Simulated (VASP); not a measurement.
# TaI (P6/mmm) in VASP: single point with PBE

Aim: the single point of TaI with PBE.

Everything below comes from runs of VASP 6.6.1. Logs are shortened: lines on timing, memory, paths and dates and some standing lists are left out, and cuts for length are marked.

## 1. The cell of the first run

Symmetry: P6/mmm, No. 191, hexagonal system. The conventional cell has a = 5.929 Å, b = 5.929 Å, c = 5.101 Å, α = 90.00°, β = 90.00°, γ = 120.00°. Within 3.9 Å of Ta (site symmetry mmm) lie 6 I at 2.96 to 3.07 Å and 4 Ta at 2.96 Å. Within 3.9 Å of I (site symmetry 6/mmm) lie 6 Ta at 2.96 Å. I (site symmetry -6m2) has 6 Ta at 3.07 Å and 3 I at 3.42 Å within 4.0 Å.

## 2. Single point, PBE

INCAR

```
PREC     = Accurate       # precision mode
ENCUT    = 500            # plane-wave cutoff, eV
EDIFF    = 1E-6           # SCF threshold, eV
ISMEAR   = 0              # smearing method
SIGMA    = 0.1            # smearing width, eV
LREAL    = F              # projectors in reciprocal space
LASPH    = T              # aspherical terms in the spheres
NELM     = 120            # most SCF steps
ALGO     = Normal         # electronic algorithm
ISIF     = 2              # what is computed and relaxed
LWAVE    = F              # write WAVECAR
LCHARG   = T              # write CHGCAR
GGA      = PE             # functional
LELF     = T              # ELF
LVHAR    = T            
NBANDS   = 36             # bands
GGA_COMPAT= F
```

KPOINTS

```
Automatic mesh
0
Gamma
  6 6 8
```

POSCAR

```
TaI
1.0
    5.9293594968      0.0000000000      0.0000000000
   -2.9646797484      5.1349759524      0.0000000000
    0.0000000000      0.0000000000      5.1005082493
Ta I
3 3
Direct
    0.5000000000      0.0000000000      0.0000000000
    0.5000000000      0.5000000000      0.0000000000
    0.0000000000      0.5000000000      0.0000000000
    0.0000000000      0.0000000000      0.0000000000
    0.3333333333      0.6666666667      0.5000000000
    0.6666666667      0.3333333333      0.5000000000
```

Potentials or basis: VASP PAW PBE potentials, release 64 (Ta_pv, I).

Command:

```bash
$ cat potpaw_PBE.64/Ta_pv/POTCAR potpaw_PBE.64/I/POTCAR > POTCAR
$ mpirun -np 1 vasp_std > vasp.out
```

OUTCAR:

```text
PREC = Accurate
   ENCUT = 500
   EDIFF = 1E-6
   ISMEAR = 0
   LREAL = F
   LASPH = T
   NELM = 120
   ISIF = 2
   GGA = PE

 ion  position               nearest neighbor table
   1  0.500  0.000  0.000-   4 2.96   4 2.96   2 2.96   2 2.96   3 2.96   3 2.96   6 3.07   5 3.07
                             6 3.07   5 3.07
   2  0.500  0.500  0.000-   3 2.96   3 2.96   4 2.96   1 2.96   1 2.96   4 2.96   6 3.07   5 3.07
                             6 3.07   5 3.07
   3  0.000  0.500  0.000-   2 2.96   2 2.96   4 2.96   4 2.96   1 2.96   1 2.96   6 3.07   5 3.07
                             6 3.07   5 3.07
   4  0.000  0.000  0.000-   1 2.96   1 2.96   3 2.96   3 2.96   2 2.96   2 2.96
   5  0.333  0.667  0.500-   3 3.07   3 3.07   1 3.07   1 3.07   2 3.07   2 3.07   6 3.42   6 3.42
                             6 3.42
   6  0.667  0.333  0.500-   3 3.07   3 3.07   1 3.07   1 3.07   2 3.07   2 3.07   5 3.42   5 3.42
                             5 3.42

  LATTYP: Found a hexagonal cell.
 ALAT       =     5.9293594968
 C/A-ratio  =     0.8602123471

  Lattice vectors:

 A1 = (   5.9293594968,   0.0000000000,   0.0000000000)
 A2 = (  -2.9646797484,   5.1349759524,   0.0000000000)
 A3 = (   0.0000000000,   0.0000000000,   5.1005082493)

Analysis of symmetry for initial positions (statically):
=====================================================================
 Subroutine PRICEL returns:
 Original cell was already a primitive cell.

 Routine SETGRP: Setting up the symmetry group for a
 hexagonal supercell.

 Subroutine GETGRP returns: Found 24 space group operations
 (whereof 24 operations were pure point group operations)
 out of a pool of 24 trial point group operations.

The static configuration has the point symmetry D_6h.

Analysis of symmetry for dynamics (positions and initial velocities):
=====================================================================
 Subroutine PRICEL returns:
 Original cell was already a primitive cell.

 Routine SETGRP: Setting up the symmetry group for a
 hexagonal supercell.

 Subroutine GETGRP returns: Found 24 space group operations
 (whereof 24 operations were pure point group operations)
 out of a pool of 24 trial point group operations.

The dynamic configuration has the point symmetry D_6h.

 Subroutine INISYM returns: Found 24 space group operations
 (whereof 24 operations are pure point group operations),
 and found     1 'primitive' translations

[... 106 lines left out ...]
   IBRION =     -1    ionic relax: 0-MD 1-quasi-New 2-CG
   NFREE  =      0    steps in history (QN), initial steepest desc. (CG)
   ISIF   =      2    stress and relaxation
   ISYM   =      2    0-nonsym 1-usesym 2-fastsym
   POTIM  = 0.5000    time-step for ionic-motion
   TEBEG  =    0.0;   TEEND  =   0.0 temperature during run
   PSTRESS=    0.0 pullay stress
   NELECT =      54.0000    total number of electrons
   NUPDOWN=      -1.0000    fix difference up-down
   EMIN   =  10.00;   EMAX   =-10.00  energy-range for DOS
   EFERMI =   0.00;   METHOD = LEGACY
   ISMEAR =     0;   SIGMA  =   0.10  broadening in eV -4-tet -1-fermi 0-gaus
   EFERMI_NEDOS =   21; number of points for ismear=-14 and -15
   IALGO  =     38    algorithm
   IMIX   =      4    mixing-type and parameters
     AMIX     =   0.40;   BMIX     =  1.00
     AMIX_MAG =   1.60;   BMIX_MAG =  1.00
  volume/ion in A,a.u.               =      25.88       174.66
  Fermi-wavevector in a.u.,A,eV,Ry     =   1.151206  2.175463 18.031450  1.325274
  Thomas-Fermi vector in A             =   2.287865
   LORBIT       =      0    0 simple, 1 ext, 2 COOP (PROOUT), +10 PAW based schemes
   GGA     = PE    functional components
   LHFCALC =     F    Hartree Fock is set to
   AEXX    =    0.0000 exact exchange contribution
   IVDW    =     0    specifies the selected vdW correction
   LEPSILON=     F    determine dielectric tensor
   LRPA    =     F    only Hartree local field effects (RPA)
 non-spin polarized calculation
 Gauss-broadening in eV      SIGMA  =   0.10
  energy-cutoff  :      500.00
  volume of cell :      155.30
 maximum number of plane-waves:      3984
 NGX is ok and might be reduce to    48

 number of electron      53.9999998 magnetization

 Free energy of the ion-electron system (eV)
  ---------------------------------------------------
  ext. energy  EPLUGINS =         0.00000000
  ---------------------------------------------------
  free energy    TOTEN  =       -35.02384007 eV

  energy without entropy =      -34.99029721  energy(sigma->0) =      -35.00706864

 E-fermi :   7.0749     XC(G=0): -10.3588

 val. band max:        7.0711380121   @ k =   0.3333   0.1667   0.0000
 cond. band min:       7.0761112089   @ k =   0.5000   0.0000   0.0000
 fundamental gap:      0.0049731968
 Fermi energy:         7.0749025750

 k-point     1 :       0.0000    0.0000    0.0000
  band No.  band energies     occupation
      1     -28.1885      2.00000
      2     -28.1885      2.00000
      3     -28.1720      2.00000
      4     -28.1098      2.00000
      5     -28.0139      2.00000
      6     -28.0139      2.00000
[... 925 lines left out ...]
     35       9.5618      0.00000
     36      10.0671      0.00000

 [... further k-points ...]

------------------------ aborting loop because EDIFF is reached ----------------------------------------

  FORCE on cell =-STRESS in cart. coord.  units (eV):
  Direction    XX          YY          ZZ          XY          YZ          ZX
  --------------------------------------------------------------------------------------
  -------------------------------------------------------------------------------------
  Total       -0.0206048     -0.0206048     -0.0402669      0.0000000      0.0000000     -0.0000000
  in kB       -0.2125790     -0.2125790     -0.4154314      0.0000000      0.0000000     -0.0000000
  external PRESSURE =      -0.2801965 kB  Pullay stress =       0.0000000 kB

 VOLUME and BASIS-vectors are now :
 -----------------------------------------------------------------------------
  energy-cutoff  :      500.00
  volume of cell :      155.30
      direct lattice vectors                 reciprocal lattice vectors
     5.929359497  0.000000000  0.000000000     0.168652280  0.097371439  0.000000000
    -2.964679748  5.134975952  0.000000000     0.000000000  0.194742879  0.000000000
     0.000000000  0.000000000  5.100508249     0.000000000  0.000000000  0.196058893

 POSITION                                       TOTAL-FORCE (eV/Angst)
 -----------------------------------------------------------------------------------
      2.96468      0.00000      0.00000         0.000000      0.000000      0.000000
      1.48234      2.56749      0.00000        -0.000000      0.000000      0.000000
     -1.48234      2.56749      0.00000         0.000000      0.000000      0.000000
      0.00000      0.00000      0.00000         0.000000      0.000000      0.000000
     -0.00000      3.42332      2.55025         0.000000      0.000000      0.000000
      2.96468      1.71166      2.55025        -0.000000     -0.000000     -0.000000
 -----------------------------------------------------------------------------------
    total drift:                               -0.000000      0.000000      0.000000

  FREE ENERGIE OF THE ION-ELECTRON SYSTEM (eV)
  ---------------------------------------------------
  free  energy   TOTEN  =       -35.0238400686 eV

  energy  without entropy=      -34.9902972063  energy(sigma->0) =      -35.00706864
```

stdout:

```text
POSCAR found type information on POSCAR TaI
 POSCAR found :  2 types and       6 ions
 scaLAPACK will be used
 LDA part: xc-table for (Slater+PW92), standard interpolation
 POSCAR, INCAR and KPOINTS ok, starting setup
 FFT: planning ... GRIDC
 FFT: planning ... GRID_SOFT
 FFT: planning ... GRID
 WAVECAR not read
 entering main loop
```

Run time: 3.2 min. Hardware: 1 thread of Intel Xeon 8481C, shared host; peak memory 0.37 GiB.

What came out:

| Property | Result |
| --- | --- |
| Free energy | -35.0238 eV |
| Pressure | 0.0 GPa |
| Band gap on the k mesh | zero (bands 27 and 28 overlap by 0.71 eV) |

Levels at points of the mesh, in eV from the Fermi level:
```csv
k point,band 25,band 26,band 27,band 28,band 29,band 30
"(0.00, 0.00, 0.00)",-1.73,-1.73,-0.43,0.70,1.26,1.26
"(0.50, 0.00, 0.00)",-0.87,-0.06,-0.04,0.00,0.02,1.27
"(0.00, 0.00, 0.50)",-1.20,-0.47,-0.47,-0.37,0.29,0.29
"(0.50, 0.00, 0.50)",-0.72,-0.50,-0.37,-0.33,-0.16,0.44
```

Caveat: spin-orbit coupling is left out, which moves the levels of the heavy elements.
